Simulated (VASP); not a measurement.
# PdSO in VASP: settings compared, part 2 of 3

VASP 6.6.1.

## (3) Relaxation of cell and atoms, PBE

This run uses another cell than the first one.

INCAR

```
SYSTEM = PdSO
PREC     = Accurate       ! precision mode
ENCUT    = 600            ! plane-wave cutoff, eV
EDIFF    = 1E-7           ! SCF threshold, eV
ISMEAR   = -1             ! smearing method
SIGMA    = 0.02           ! smearing width, eV
LREAL    = .False.        ! projectors in reciprocal space
LASPH    = .True.         ! aspherical terms in the spheres
NELM     = 60             ! most SCF steps
ALGO     = Normal         ! electronic algorithm
ISIF     = 3              ! what is computed and relaxed
LWAVE    = .False.        ! write WAVECAR
LCHARG   = .False.        ! write CHGCAR
LDIPOL   = .True.       
IDIPOL   = 3            
DIPOL    = 0.5 0.5 0.500
GGA      = PE             ! functional
IBRION   = 2              ! ionic algorithm
NSW      = 80             ! ionic steps
EDIFFG   = -0.005         ! ionic threshold
```

KPOINTS

```
Automatic mesh
0
Gamma
  12 12 1
  0 0 0
```

POSCAR

```
PdSO
1.0
    3.3002887400      0.0000000000      0.0000000000
   -1.6501443700      2.8581338887      0.0000000000
    0.0000000000      0.0000000000     18.0000000000
Pd O S
1 1 1
Direct
    0.0000000000      0.0000000000      0.5000000000
    0.3333333333      0.6666666667      0.5745018233
    0.6666666667      0.3333333333      0.4254981767
```

Potentials or basis: VASP PAW PBE potentials, release 64 (Pd, O, S).

Started as:

```
cat potpaw_PBE.64/Pd/POTCAR potpaw_PBE.64/O/POTCAR potpaw_PBE.64/S/POTCAR > POTCAR
mpirun -np 1 vasp_std > vasp.out
```

OUTCAR:

```text
SYSTEM = PdSO
   PREC = Accurate
   ENCUT = 600
   EDIFF = 1E-7
   ISMEAR = -1
   LREAL = .False.
   LASPH = .True.
   NELM = 60
   ISIF = 3
   GGA = PE
   IBRION = 2
   NSW = 80
   EDIFFG = -0.005

 ion  position               nearest neighbor table
   1  0.000  0.000  0.500-   2 2.33   3 2.33   3 2.33   2 2.33   3 2.33   2 2.33
   2  0.333  0.667  0.575-   1 2.33   1 2.33   1 2.33
   3  0.667  0.333  0.425-   1 2.33   1 2.33   1 2.33

  LATTYP: Found a hexagonal cell.
 ALAT       =     3.3002887400
 C/A-ratio  =     5.4540682401

  Lattice vectors:

 A1 = (   3.3002887400,   0.0000000000,   0.0000000000)
 A2 = (  -1.6501443700,   2.8581338887,   0.0000000000)
 A3 = (   0.0000000000,   0.0000000000,  18.0000000000)

Analysis of symmetry for initial positions (statically):
=====================================================================
 Subroutine PRICEL returns:
 Original cell was already a primitive cell.

 Routine SETGRP: Setting up the symmetry group for a
 hexagonal supercell.

 Subroutine GETGRP returns: Found  6 space group operations
 (whereof  6 operations were pure point group operations)
 out of a pool of 24 trial point group operations.

The static configuration has the point symmetry C_3v.

Analysis of symmetry for dynamics (positions and initial velocities):
=====================================================================
 Subroutine PRICEL returns:
 Original cell was already a primitive cell.

 Routine SETGRP: Setting up the symmetry group for a
 hexagonal supercell.

 Subroutine GETGRP returns: Found  6 space group operations
 (whereof  6 operations were pure point group operations)
 out of a pool of 24 trial point group operations.

The dynamic configuration has the point symmetry C_3v.

[... 149 lines left out ...]
  FORCE on cell =-STRESS in cart. coord.  units (eV):
  Direction    XX          YY          ZZ          XY          YZ          ZX
  --------------------------------------------------------------------------------------
  -------------------------------------------------------------------------------------
  Total       -2.2221449     -2.2221449     -5.0364155      0.0000000     -0.0000000     -0.0000000
  in kB      -20.9689146    -20.9689147    -47.5253280      0.0000000     -0.0000000     -0.0000000
  external PRESSURE =     -29.8210524 kB  Pullay stress =       0.0000000 kB
[... 92 lines left out ...]
  FREE ENERGIE OF THE ION-ELECTRON SYSTEM (eV)
  ---------------------------------------------------
  free  energy   TOTEN  =       -14.7368054427 eV

  energy  without entropy=      -14.7368054427  energy(sigma->0) =      -14.73680544

[... ionic steps 4 to 45 ...]

--------------------------------------- Ionic step       46  -------------------------------------------

 number of electron      21.9999998 magnetization

------------------------ aborting loop because EDIFF is reached ----------------------------------------
[... 69 lines left out ...]
--------------------------------------- Ionic step       48  -------------------------------------------

 number of electron      21.9999998 magnetization

 dipolmoment           0.000000     -0.000000      0.115751 electrons x Angstroem

 Free energy of the ion-electron system (eV)
  ---------------------------------------------------
  ext. energy  EPLUGINS =         0.00000000
  ---------------------------------------------------
  free energy    TOTEN  =       -14.83528219 eV

  energy without entropy =      -14.83528219  energy(sigma->0) =      -14.83528219

 E-fermi :  -2.5748     XC(G=0):  -4.2171

 val. band max:       -3.0408216798   @ k =   0.1667   0.0833   0.0000
 cond. band min:      -2.1721614282   @ k =   0.3333   0.3333   0.0000
 fundamental gap:      0.8686602516
 Fermi energy:        -2.5747908767

 k-point     1 :       0.0000    0.0000    0.0000
  band No.  band energies     occupation
      1     -19.9251      2.00000
      2     -16.3615      2.00000
      3      -8.5656      2.00000
      4      -8.5656      2.00000
      5      -8.2135      2.00000
      6      -5.9201      2.00000
      7      -5.9201      2.00000
      8      -4.3853      2.00000
      9      -3.5953      2.00000
     10      -3.5953      2.00000
     11      -3.3101      2.00000
     12      -0.3333      0.00000
     13      -0.3333      0.00000
     14       2.1388      0.00000
[... 313 lines left out ...]
      4      -7.5677      2.00000
      5      -7.4754      2.00000
      6      -6.7707      2.00000
      7      -6.3398      2.00000
      8      -5.8121      2.00000
      9      -4.6770      2.00000
     10      -4.2089      2.00000
     11      -3.5582      2.00000
     12      -2.1722      0.00000
     13      -0.7098      0.00000
     14       5.3150      0.00000
     15       5.8538      0.00000

------------------------ aborting loop because EDIFF is reached ----------------------------------------

 vacuum level on the upper side and lower side of the slab       (xc-potential included)         1.053        -1.072

  FORCE on cell =-STRESS in cart. coord.  units (eV):
  Direction    XX          YY          ZZ          XY          YZ          ZX
  --------------------------------------------------------------------------------------
  -------------------------------------------------------------------------------------
  Total        0.0086383      0.0086383     -0.0072742      0.0000000     -0.0000000     -0.0000000
  in kB        0.1007413      0.1007413     -0.0848335      0.0000000     -0.0000000     -0.0000000
  external PRESSURE =       0.0388830 kB  Pullay stress =       0.0000000 kB
[... 18 lines left out ...]
  FREE ENERGIE OF THE ION-ELECTRON SYSTEM (eV)
  ---------------------------------------------------
  free  energy   TOTEN  =       -14.8352821918 eV

  energy  without entropy=      -14.8352821917  energy(sigma->0) =      -14.83528219

 reached required accuracy - stopping structural energy minimisation

 vacuum level on the upper side and lower side of the slab         4.926         2.741
```

OSZICAR:

```text
N       E                     dE             d eps       ncg     rms          rms(c)
[... 656 lines left out ...]
DAV:   2    -0.148355686760E+02    0.11341E-02   -0.10898E-02   717   0.121E+00    0.162E-01
DAV:   3    -0.148350644743E+02    0.50420E-03   -0.33025E-03   780   0.451E-01    0.902E-02
DAV:   4    -0.148349528702E+02    0.11160E-03   -0.16839E-03   773   0.240E-01    0.683E-02
DAV:   5    -0.148348545779E+02    0.98292E-04   -0.53639E-04   787   0.189E-01    0.349E-02
DAV:   6    -0.148348549435E+02   -0.36565E-06   -0.32969E-05   731   0.640E-02    0.153E-02
DAV:   7    -0.148348693043E+02   -0.14361E-04   -0.15279E-05   633   0.254E-02    0.525E-03
DAV:   8    -0.148348831405E+02   -0.13836E-04   -0.17794E-06   745   0.924E-03    0.258E-03
DAV:   9    -0.148349008219E+02   -0.17681E-04   -0.38863E-06   724   0.987E-03    0.250E-03
DAV:  10    -0.148349063079E+02   -0.54859E-05   -0.847
```

Wall time 28 min (1 thread of Intel Xeon 6975P-C (Granite Rapids), shared host); peak memory 0.39 GiB.

Results:

```yaml
Free_energy: -14.8353 eV
Relaxed_cell: a = 3.327 Å, b = 3.327 Å, c = 14.331 Å, α = 90.00°, β = 90.00°, γ = 120.00°
Space_group_after_relaxing_to_0.1_Å: P3m1 (No. 156)
Energy_gained_by_relaxing: 211.1 meV/atom
Ionic_steps: 48
Band_gap_on_the_k_mesh: 0.87 eV (least direct gap 1.32 eV)
```

Forces on the atoms (eV/Å):
```
Pd   0.000  0.000  0.001
O    0.000  0.000  0.002
S    0.000  0.000 -0.002
```

The path:
```tsv
step	energy change (eV)	largest force (eV/Å)	pressure (GPa)	volume (Å³)
1	0.0000	2.9615	-2.98	169.79
3	-0.5349	0.9354	1.41	150.25
5	-0.5971	0.4857	0.01	154.35
7	-0.6283	0.1211	-0.21	156.35
9	-0.6285	0.1244	0.29	154.85
11	-0.6296	0.0372	-0.01	155.71
13	-0.6296	0.0075	0.00	155.70
15	-0.6296	0.0083	-0.05	155.77
17	-0.6296	0.0031	-0.03	155.72
19	-0.6297	0.0201	-0.01	155.53
21	-0.6297	0.0236	0.01	155.25
23	-0.6298	0.0250	-0.02	155.07
25	-0.6298	0.0425	-0.05	154.88
27	-0.6299	0.0407	-0.05	154.75
29	-0.6300	0.0327	-0.05	154.17
31	-0.6304	0.0314	-0.05	151.87
33	-0.6304	0.0441	-0.04	150.91
35	-0.6308	0.0217	0.10	148.53
37	-0.6313	0.0094	0.08	147.07
39	-0.6325	0.1041	0.03	140.48
41	-0.6330	0.0559	-0.03	138.93
43	-0.6331	0.0315	-0.06	138.14
45	-0.6332	0.0346	0.02	137.70
47	-0.6333	0.0077	-0.02	137.50
48	-0.6333	0.0025	0.00	137.38
```

Final structure:
```
CELL_PARAMETERS angstrom
3.32702 0.00000 0.00000
-1.66351 2.88129 0.00000
0.00000 0.00000 14.33142
ATOMIC_POSITIONS crystal
Pd 0.00000 0.00000 0.50657
O 0.33333 0.66667 0.57398
S 0.66667 0.33333 0.41945
```

Caveat: the volume moved by over 15 % at a fixed basis, so the end points are rough; the relaxation moved the vacuum too, so the length across it says nothing of the material.

## (4) Relaxation of cell and atoms, LDA

This run uses another cell than the first one.

INCAR

```
SYSTEM = PdSO
  ALGO = Normal
  DIPOL = 0.5 0.5 0.309
  EDIFF = 1E-7
  EDIFFG = -0.005
  ENCUT = 600
  IBRION = 2
  IDIPOL = 3
  ISIF = 3
  ISMEAR = -1
  LASPH = .True.
  LCHARG = .False.
  LDIPOL = .True.
  LREAL = .False.
  LWAVE = .False.
  NELM = 60
  NSW = 80
  PREC = Accurate
  SIGMA = 0.02
```

KPOINTS

```
k-points
0
Gamma
  12 12 1
  0 0 0
```

POSCAR

```
PdSO
1.0
    3.3295148503      0.0000000000      0.0000000000
   -1.6647574251      2.8834444426      0.0000000000
    0.0000000000      0.0000000000     29.1641312776
Pd O S
1 1 1
Direct
    0.0000000000      0.0000000000      0.3118369550
    0.3333333333      0.6666666667      0.3449459640
    0.6666666667      0.3333333333      0.2690118439
```

Potentials or basis: VASP PAW LDA potentials, release 64 (Pd, O, S).

Started as:

```
cat potpaw_LDA.64/Pd/POTCAR potpaw_LDA.64/O/POTCAR potpaw_LDA.64/S/POTCAR > POTCAR
mpirun -np 1 vasp_std > vasp.out
```

It took 46 min on 1 thread of Intel Xeon 6975P-C (Granite Rapids), shared host; peak memory 0.49 GiB.

It converged, with:

| Property | Result |
| --- | --- |
| Free energy | -17.4288 eV |
| Relaxed cell | a = 3.257 Å, b = 3.257 Å, c = 22.113 Å, α = 90.00°, β = 90.00°, γ = 120.00° |
| Space group after relaxing (to 0.1 Å) | P3m1 (No. 156) |
| Energy gained by relaxing | 29.7 meV/atom |
| Ionic steps | 45 |
| Largest force after relaxing | 0.005 eV/Å |
| Band gap on the k mesh | 0.80 eV (least direct gap 1.32 eV) |

Forces on the atoms (eV/Å):
```
Pd   0.000  0.000 -0.005
O    0.000  0.000  0.003
S    0.000  0.000  0.002
```

The path:
| step | energy change (eV) | largest force (eV/Å) | pressure (GPa) | volume (Å³) |
| --- | --- | --- | --- | --- |
| 1 | 0.0000 | 0.7966 | -1.42 | 279.99 |
| 3 | -0.0788 | 0.2285 | -0.05 | 266.52 |
| 5 | -0.0799 | 0.1114 | -0.01 | 265.68 |
| 7 | -0.0803 | 0.0319 | -0.01 | 265.63 |
| 9 | -0.0804 | 0.0157 | -0.03 | 265.27 |
| 11 | -0.0804 | 0.0028 | -0.02 | 265.02 |
| 13 | -0.0807 | 0.0165 | -0.04 | 263.35 |
| 15 | -0.0817 | 0.0630 | -0.10 | 256.68 |
| 17 | -0.0828 | 0.1096 | -0.17 | 247.74 |
| 19 | -0.0829 | 0.1091 | -0.16 | 247.36 |
| 21 | -0.0833 | 0.1060 | -0.15 | 245.82 |
| 23 | -0.0845 | 0.0884 | -0.09 | 239.66 |
| 25 | -0.0844 | 0.2029 | 0.39 | 215.31 |
| 27 | -0.0859 | 0.0923 | 0.18 | 224.64 |
| 29 | -0.0869 | 0.0999 | 0.27 | 207.40 |
| 31 | -0.0882 | 0.0088 | 0.09 | 205.08 |
| 33 | -0.0885 | 0.0548 | 0.00 | 203.79 |
| 35 | -0.0885 | 0.0494 | 0.00 | 203.92 |
| 37 | -0.0887 | 0.0309 | -0.01 | 203.71 |
| 39 | -0.0889 | 0.0501 | -0.02 | 203.46 |
| 41 | -0.0890 | 0.0208 | 0.00 | 203.14 |
| 43 | -0.0890 | 0.0136 | 0.02 | 203.01 |
| 45 | -0.0890 | 0.0048 | -0.01 | 203.10 |

Final structure:
```cif
data_structure
_symmetry_space_group_name_H-M 'P 1'
_symmetry_Int_Tables_number 1
_cell_length_a 3.2566
_cell_length_b 3.2566
_cell_length_c 22.1128
_cell_angle_alpha 90.000
_cell_angle_beta 90.000
_cell_angle_gamma 120.000
_cell_volume 203.10
loop_
_atom_site_label
_atom_site_type_symbol
_atom_site_fract_x
_atom_site_fract_y
_atom_site_fract_z
_atom_site_occupancy
Pd1 Pd 0.00000 0.00000 0.31307 1
O1 O 0.33333 0.66667 0.35558 1
S1 S 0.66667 0.33333 0.25715 1
```

Levels at points of the mesh, in eV from the valence-band top:
```
           k point  band 8  band 9  band 10  band 11  band 12  band 13  band 14  band 15
(0.00, 0.00, 0.00)   -1.55   -0.63    -0.63    -0.30     2.93     2.93     5.17     6.29
(0.50, 0.00, 0.00)   -2.63   -2.00    -1.76    -0.98     2.05     2.57     6.75     7.42
```

Caveat: the volume moved by over 15 % at a fixed basis, so the end points are rough; the relaxation moved the vacuum too, so the length across it says nothing of the material.

(Continued in part 3 of 3.)
